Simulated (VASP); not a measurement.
A run of VASP 6.6.1:

File INCAR:

```
SYSTEM = Ti4Ru
ALGO     = Normal         ! electronic algorithm
EDIFF    = 1E-6           ! SCF threshold, eV
ENCUT    = 500            ! plane-wave cutoff, eV
GGA      = PE             ! functional
GGA_COMPAT= .FALSE.      
ISIF     = 2              ! what is computed and relaxed
ISMEAR   = 0              ! smearing method
ISPIN    = 2              ! spin polarisation
LASPH    = .TRUE.         ! aspherical terms in the spheres
LCHARG   = .FALSE.        ! write CHGCAR
LMAXMIX  = 4              ! l up to which the mixer works
LORBIT   = 11             ! projections on sites
LREAL    = .FALSE.        ! projectors in reciprocal space
LWAVE    = .FALSE.        ! write WAVECAR
MAGMOM   = 1 1 1 1 1      ! initial moments
NBANDS   = 43             ! bands
NELM     = 200            ! most SCF steps
PREC     = Accurate       ! precision mode
SIGMA    = 0.1            ! smearing width, eV
```

Contents of KPOINTS:

```
k-points
0
G
  6 6 4
  0 0 0
```

File POSCAR:

```
Ti4Ru
1.0
    5.4245826562      0.0000000000      0.0000000000
   -2.7122913281      4.6978263852      0.0000000000
    0.0000000000      0.0000000000      4.3176890272
Ti Ru
4 1
Direct
    0.0000000000      0.0000000000      0.5000000000
    0.5000000000      0.0000000000      0.5000000000
    0.0000000000      0.5000000000      0.5000000000
    0.5000000000      0.5000000000      0.5000000000
    0.0000000000      0.0000000000      0.0000000000
```

Potentials or basis: VASP PAW PBE potentials, release 64 (Ti_sv, Ru_pv).

Launch:

```sh
$ cat potpaw_PBE.64/Ti_sv/POTCAR potpaw_PBE.64/Ru_pv/POTCAR > POTCAR
$ mpirun -np 1 vasp_std > vasp.out
```

Hardware: 1 thread of Oxide Virtual Turin-like Processor, on a shared host.

Question: Estimate the wall time of this run.

Answer: Wall time 6.1 min on 1 thread of Oxide Virtual Turin-like Processor, on a shared host, peak memory 0.3 GiB. Counts: scf iterations 21, k points 21.
